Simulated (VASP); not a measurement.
# H17C36 in VASP: further runs

H17C36 is run at these levels: PBEsol; tasks: single point.

All numbers are computed with VASP 6.6.1; they aren't measurements. Logs are shortened: lines on timing, memory, paths and dates and some standing lists are left out, and cuts for length are marked.

## Step 1: The cell of the first run

The cell holds a slab with vacuum, 53 atoms: a = 7.573 Å, b = 7.573 Å, c = 17.776 Å, α = 90.00°, β = 90.00°, γ = 60.00°.

## Step 2: Single point, PBEsol, collinear spin

The input, INCAR:

```
  PREC = Accurate
  ENCUT = 520
  EDIFF = 1E-7
  ISMEAR = 0
  SIGMA = 0.02
  LREAL = Auto
  LASPH = True
  NELM = 150
  ALGO = Normal
  ISIF = 2
  LWAVE = False
  LCHARG = False
  ISPIN = 2
  MAGMOM = 0 0 0 0 0 0 0 0 0 0 0 0 0 0 0 0 0 0 0 0 0 0 0 0 0 0 0 0 0 0 0 0 0 0 0 0 0 0 0 0 0 0 0 0 0 0.3 0 0 0 0 0 0 0
  LORBIT = 11
  GGA = PS
  NBANDS = 116
  LUSENCCL = False
```

The input, KPOINTS:

```
regular mesh
0
Gamma
  2 2 1
```

The input, POSCAR:

```
H17C36
1.0
    7.5731140000      0.0000000000      0.0000000000
    3.7865570000      6.5585090000      0.0000000000
    0.0000000000      0.0000000000     17.7764260000
H C
17 36
Direct
    0.1111111721      0.1111110772      0.0562542774
    0.4444444614      0.1111110772      0.0562542774
    0.7777777507      0.1111110772      0.0562542774
    0.1111110586      0.4444444614      0.0562542774
    0.4444443479      0.4444444614      0.0562542774
    0.7777777693      0.4444444614      0.0562542774
    0.1111111535      0.7777776931      0.0562542774
    0.4444444428      0.7777776931      0.0562542774
    0.7777777321      0.7777776931      0.0562542774
    0.6665108644      0.0760261212      0.3600157872
    0.0001874939      0.3302163647      0.3242053830
    0.3337651267      0.3332984677      0.3236076813
    0.6700967713      0.3274639099      0.3235342132
    0.0019199007      0.6674634433      0.3236212949
    0.3370932136      0.6582052415      0.3247521746
    0.6677301450      0.6627692361      0.3240194626
    0.6863374988      0.9916654837      0.3237288530
    0.1111111721      0.1111110772      0.1181339826
    0.4444444614      0.1111110772      0.1181339826
    0.7777777507      0.1111110772      0.1181339826
    0.1111110586      0.4444444614      0.1181339826
    0.4444443479      0.4444444614      0.1181339826
    0.7777777693      0.4444444614      0.1181339826
    0.1111111535      0.7777776931      0.1181339826
    0.4444444428      0.7777776931      0.1181339826
    0.7777777321      0.7777776931      0.1181339826
   -0.1111110772      0.2222221545      0.1471209680
    0.2222222121      0.2222221545      0.1471209680
    0.5555555014      0.2222221545      0.1471209680
   -0.1111110586      0.5555555386      0.1471209680
    0.2222222307      0.5555555386      0.1471209680
    0.5555555200      0.5555555386      0.1471209680
   -0.1111111721      0.8888889228      0.1471209680
    0.2222221172      0.8888889228      0.1471209680
    0.5555555386      0.8888889228      0.1471209680
   -0.1101286819      0.2188508089      0.2344375073
    0.2233101300      0.2188988381      0.2346418791
    0.5570608919      0.2177218938      0.2335784482
   -0.1102689518      0.5534052023      0.2341467852
    0.2231913860      0.5537212802      0.2338899282
    0.5558748409      0.5533236289      0.2340598723
   -0.1093210864      0.8867530715      0.2342680132
    0.2212062995      0.8887172374      0.2386368328
    0.5541673522      0.8861605587      0.2353978803
   -0.0019614441     -0.0019322989      0.2570992617
    0.3340604703     -0.0028366203      0.2544566607
    0.6665683000     -0.0048299087      0.2528164548
    0.0005443554      0.3307465157      0.2617695481
    0.3344649038      0.3306521345      0.2611957544
    0.6674801914      0.3305264962      0.2609482919
    0.0011063425      0.6640506249      0.2614151461
    0.3347850032      0.6632275720      0.2624557940
    0.6678543904      0.6634001722      0.2617917685
```

Potentials or basis: VASP PAW PBE potentials, release 64 (H, C).

Started as:

```sh
$ cat potpaw_PBE.64/H/POTCAR potpaw_PBE.64/C/POTCAR > POTCAR
$ mpirun -np 1 vasp_std > vasp.out
```

OUTCAR:

```text
PREC = Accurate
   ENCUT = 520
   EDIFF = 1E-7
   ISMEAR = 0
   LREAL = Auto
   LASPH = True
   NELM = 150
   ISIF = 2
   ISPIN = 2
   LORBIT = 11
   GGA = PS

 ion  position               nearest neighbor table
   1  0.111  0.111  0.056-  18 1.10
   2  0.444  0.111  0.056-  19 1.10
   3  0.778  0.111  0.056-  20 1.10
   4  0.111  0.444  0.056-  21 1.10
   5  0.444  0.444  0.056-  22 1.10
   6  0.778  0.444  0.056-  23 1.10
[... 8 lines left out ...]
  15  0.337  0.658  0.325-  52 1.11
  16  0.668  0.663  0.324-  53 1.11
  17  0.686  0.992  0.324-  10 0.87  47 1.27
  18  0.111  0.111  0.118-   1 1.10  28 1.55  34 1.55  27 1.55
  19  0.444  0.111  0.118-   2 1.10  29 1.55  35 1.55  28 1.55
  20  0.778  0.111  0.118-   3 1.10  33 1.55  29 1.55  27 1.55
  21  0.111  0.444  0.118-   4 1.10  30 1.55  31 1.55  28 1.55
  22  0.444  0.444  0.118-   5 1.10  31 1.55  32 1.55  29 1.55
  23  0.778  0.444  0.118-   6 1.10  30 1.55  32 1.55  27 1.55
[... 19 lines left out ...]
  43  0.221  0.889  0.239-  46 1.48  45 1.50  52 1.54  34 1.63
  44  0.554  0.886  0.235-  46 1.48  47 1.48  53 1.53  35 1.57
  45  0.998  0.998  0.257-  42 1.49  43 1.50  36 1.50
  46  0.334  0.997  0.254-  43 1.48  44 1.48  37 1.50
  47  0.667  0.995  0.253-  17 1.27  44 1.48  38 1.50  42 1.51
  48  0.001  0.331  0.262-  11 1.11  36 1.54  37 1.54  39 1.54
  49  0.334  0.331  0.261-  12 1.11  37 1.54  38 1.54  40 1.54
  50  0.667  0.331  0.261-  13 1.11  36 1.53  41 1.54  38 1.54
  51  0.001  0.664  0.261-  14 1.11  39 1.53  40 1.54  42 1.54
  52  0.335  0.663  0.262-  15 1.11  41 1.54  40 1.54  43 1.54
  53  0.668  0.663  0.262-  16 1.11  44 1.53  39 1.54  41 1.54

  LATTYP: Found a hexagonal cell.
 ALAT       =     7.5731139049
 C/A-ratio  =     2.3473073590

  Lattice vectors:

 A1 = (  -3.7865570000,  -6.5585090000,   0.0000000000)
 A2 = (   7.5731140000,   0.0000000000,   0.0000000000)
 A3 = (   0.0000000000,   0.0000000000,  17.7764260000)

Analysis of symmetry for initial positions (statically):
=====================================================================
 Subroutine PRICEL returns:
 Original cell was already a primitive cell.

 Routine SETGRP: Setting up the symmetry group for a
 hexagonal supercell.

 Subroutine GETGRP returns: Found  1 space group operations
 (whereof  1 operations were pure point group operations)
 out of a pool of 24 trial point group operations.

The static configuration has the point symmetry C_1 .

Analysis of symmetry for dynamics (positions and initial velocities):
=====================================================================
 Subroutine PRICEL returns:
[... 246 lines left out ...]
  ext. energy  EPLUGINS =         0.00000000
  ---------------------------------------------------
  free energy    TOTEN  =      -400.06412432 eV

  energy without entropy =     -400.06412432  energy(sigma->0) =     -400.06412432

 E-fermi :   0.2195     XC(G=0):  -4.6668

 val. band max:        0.1165788252   @ k =   0.5000   0.0000   0.0000
 cond. band min:       0.4340625779   @ k =   0.0000   0.0000   0.0000
 fundamental gap:      0.3174837526
 Fermi energy:         0.2194954720

 spin component 1

 k-point     1 :       0.0000    0.0000    0.0000
  band No.  band energies     occupation
      1     -20.8843      1.00000
      2     -18.4307      1.00000
      3     -18.3446      1.00000
      4     -18.2172      1.00000
      5     -18.1444      1.00000
      6     -18.1156      1.00000
[... 369 lines left out ...]
     91       4.7623      0.00000
     92       4.9226      0.00000
 Fermi energy:         0.2194954720

 spin component 2

 k-point     1 :       0.0000    0.0000    0.0000
  band No.  band energies     occupation
      1     -20.8506      1.00000
      2     -18.4010      1.00000
      3     -18.2616      1.00000
      4     -18.2027      1.00000
      5     -18.1233      1.00000
      6     -18.1047      1.00000
[... 369 lines left out ...]
     91       4.7954      0.00000
     92       4.9580      0.00000
 [bands above 92 left out]

------------------------ aborting loop because EDIFF is reached ----------------------------------------

  FORCE on cell =-STRESS in cart. coord.  units (eV):
  Direction    XX          YY          ZZ          XY          YZ          ZX
  --------------------------------------------------------------------------------------
  -------------------------------------------------------------------------------------
  Total       -4.3836421     -4.9275662      4.3818864      0.6082762      1.3546284      2.0838638
  in kB       -7.9546598     -8.9416772      7.9514739      1.1037922      2.4581405      3.7814281
  external PRESSURE =      -2.9816210 kB  Pullay stress =       0.0000000 kB

 VOLUME and BASIS-vectors are now :
 -----------------------------------------------------------------------------
  energy-cutoff  :      520.00
  volume of cell :      882.93
      direct lattice vectors                 reciprocal lattice vectors
     7.573114000  0.000000000  0.000000000     0.132046078 -0.076236840  0.000000000
     3.786557000  6.558509000  0.000000000     0.000000000  0.152473680  0.000000000
     0.000000000  0.000000000 17.776426000     0.000000000  0.000000000  0.056254277

 POSITION                                       TOTAL-FORCE (eV/Angst)
 -----------------------------------------------------------------------------------
      1.26219      0.72872      1.00000         0.005962     -0.015671     -0.314542
      3.78656      0.72872      1.00000        -0.014422     -0.028684     -0.289632
      6.31093      0.72872      1.00000        -0.004121     -0.021691     -0.255223
      2.52437      2.91489      1.00000        -0.000898     -0.003554     -0.358026
      5.04874      2.91489      1.00000        -0.008250     -0.009582     -0.338907
      7.57311      2.91489      1.00000         0.004608      0.006635     -0.353787
[... 45 lines left out ...]
      5.04671      4.34978      4.66553        -0.011347      0.046596      0.014376
      7.56974      4.35092      4.65372        -0.081400     -0.091290     -0.064861
 -----------------------------------------------------------------------------------
    total drift:                               -0.009724      0.009438      0.086704

  FREE ENERGIE OF THE ION-ELECTRON SYSTEM (eV)
  ---------------------------------------------------
  free  energy   TOTEN  =      -400.0641243248 eV

  energy  without entropy=     -400.0641243248  energy(sigma->0) =     -400.06412432

 total charge

# of ion       s       p       d       tot
------------------------------------------
    1        0.641   0.043   0.000   0.685
    2        0.641   0.043   0.000   0.685
    3        0.641   0.043   0.000   0.684
    4        0.643   0.043   0.000   0.686
    5        0.643   0.043   0.000   0.686
    6        0.643   0.043   0.000   0.686
[... 45 lines left out ...]
   52        0.832   1.756   0.000   2.588
   53        0.833   1.759   0.000   2.591
--------------------------------------------------
tot         40.535  63.367   0.000 103.902

 magnetization (x)

# of ion       s       p       d       tot
------------------------------------------
    1        0.001  -0.000   0.000   0.001
    2        0.001  -0.000   0.000   0.001
    3       -0.000   0.000   0.000  -0.000
    4        0.001   0.000   0.000   0.002
    5        0.000   0.000   0.000   0.000
    6       -0.000   0.000   0.000  -0.000
[... 45 lines left out ...]
   52        0.001   0.004   0.000   0.005
   53        0.001   0.004   0.000   0.006
--------------------------------------------------
tot          0.078   0.454   0.000   0.531
```

Wall time 10 min (1 × NVIDIA H100 80GB with 1 thread of AMD EPYC 7R13 (Zen 3), shared host); peak memory 2.1 GiB.

Results:

- Free energy: -400.0641 eV
- Largest force: 1.857 eV/Å
- Band gap on the k mesh: 0.32 eV (least direct gap 0.62 eV)
- Net moment: 1.00 μB per cell
- Site moments: H +0.00, -0.00, +0.03 (each value once); C -0.00, +0.00, +0.01, +0.03, +0.04, -0.01, -0.03, +0.37, +0.05 (each value once) μB
- Valence electrons inside the program's atomic spheres: H 0.69, 0.68, 0.53, 0.67, 0.65 (each value once); C 2.58, 2.55, 2.56, 2.54, 2.51, 2.57, 2.59, 2.60, 2.53 (each value once)

Forces in eV/Å, atoms in the order of the input:
```
H    0.006 -0.016 -0.315
H   -0.014 -0.029 -0.290
H   -0.004 -0.022 -0.255
H   -0.001 -0.004 -0.358
H   -0.008 -0.010 -0.339
H    0.005  0.007 -0.354
H   -0.024  0.015 -0.292
H   -0.006  0.000 -0.349
H    0.004 -0.001 -0.284
H    0.783  0.378  1.266
H    0.001  0.000  0.009
H    0.047 -0.097  0.078
H   -0.033  0.018 -0.009
H   -0.061 -0.018  0.143
H   -0.011  0.002  0.076
H    0.009 -0.004  0.149
H   -0.289 -0.222 -0.091
C    0.000 -0.065  1.539
C   -0.028  0.007  1.409
C    0.035  0.021  1.397
C    0.007  0.043  1.316
C   -0.007  0.064  1.299
C   -0.003  0.059  1.287
C    0.158 -0.063  1.510
C   -0.059 -0.065  1.428
C   -0.090 -0.104  1.353
C   -0.015  0.090 -1.234
C   -0.057  0.112 -1.272
C   -0.081  0.117 -1.464
C   -0.055 -0.141 -0.912
C    0.039 -0.086 -0.965
C   -0.025 -0.063 -0.930
C   -0.009  0.060 -1.856
C   -0.060 -0.169 -1.216
C   -0.153 -0.362 -1.777
C   -0.038 -0.050  0.221
C   -0.024  0.153 -0.025
C    0.025  0.702 -0.257
C   -0.023  0.009 -0.039
C    0.004  0.000  0.027
C    0.001  0.001 -0.040
C   -0.039  0.161  0.706
C   -0.328 -0.293 -0.812
C    0.035 -0.207 -0.600
C    0.169  0.139  0.081
C   -0.025  0.474  0.703
C    0.346 -0.236  0.309
C    0.003 -0.079  0.034
C   -0.049 -0.104  0.018
C    0.042 -0.076  0.081
C   -0.004 -0.005 -0.050
C   -0.011  0.047  0.014
C   -0.081 -0.091 -0.065
```

Caveat: the k points lie up to 0.48 Å⁻¹ apart; there is no dipole correction, which matters where the two faces differ; the PAW data sets were made with another functional, which shifts forces and pressure a little.

[end of part 1 of 2]

The gap in the log of VASP goes by the Fermi energy; the results here count the filled bands.